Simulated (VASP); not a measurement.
Runs of VASP 6.6.1 on Pt. The structure is that of space group Fm-3m (No. 225), or close to it. The cells are those of the table. 

| potentials or basis | spin | cell | k mesh | cutoff (eV) | gap on the mesh (eV) | pressure (GPa) | moment (μB) |
| --- | --- | --- | --- | --- | --- | --- | --- |
| VASP PAW PBE potentials, release 64 (Pt) | collinear | a = 2.939 Å, angles 60.0°, 1 atom | 22 × 22 × 22 | 520 | none | -11.6 | 0.00 |
| VASP PAW PBE potentials, release 64 (Pt) | collinear | a = 2.902 Å, angles 60.0°, 1 atom | 22 × 22 × 22 | 520 | none | (a) | 0.00 |
| VASP PAW PBE potentials, release 64 (Pt) | non-collinear, typed start, SOC | a = 2.865 Å, angles 60.0°, 1 atom | 13 × 13 × 13 | 520 | - | 2.0 | 0.01 |
| VASP PAW PBE potentials, release 64 (Pt) | collinear | a = 2.975 Å, angles 60.0°, 1 atom | 22 × 22 × 22 | 520 | none | -15.8 | 0.00 |
| VASP PAW PBE potentials, release 64 (Pt_sv_GW) | collinear | a = 2.865 Å, angles 60.0°, 1 atom | 22 × 22 × 22 | 570 | none | (b) | 0.00 |

Alike in all rows: task single point; level BLYP; smearing fermi-dirac 0.05 eV.

**Question.** Estimate the missing entries.

**Answer.** (a) -6.2; (b) -0.2.

Caveats: the PAW data sets were made with another functional, which shifts forces and pressure a little; spin-orbit coupling is left out, which moves the levels of the heavy elements (at least some runs); the cell stands under tension (at least some runs).

A k mesh can miss the band edges, and rows without SOC leave out spin-orbit coupling on Pt.

A gap of «none» marks levels without a gap at the run's occupations.

The runs don't all hold the same shells in valence.

Wall time of the runs: BLYP single point (4 runs), 64 s to 3.3 min each; BLYP single point with spin-orbit coupling, 3.2 min. They ran on one MPI rank of various Intel Xeon processors. Launch command of the longest: `mpirun -np 1 vasp_std > vasp.out`. This isn't a like-for-like benchmark. The hosts were shared, so the times are rough.
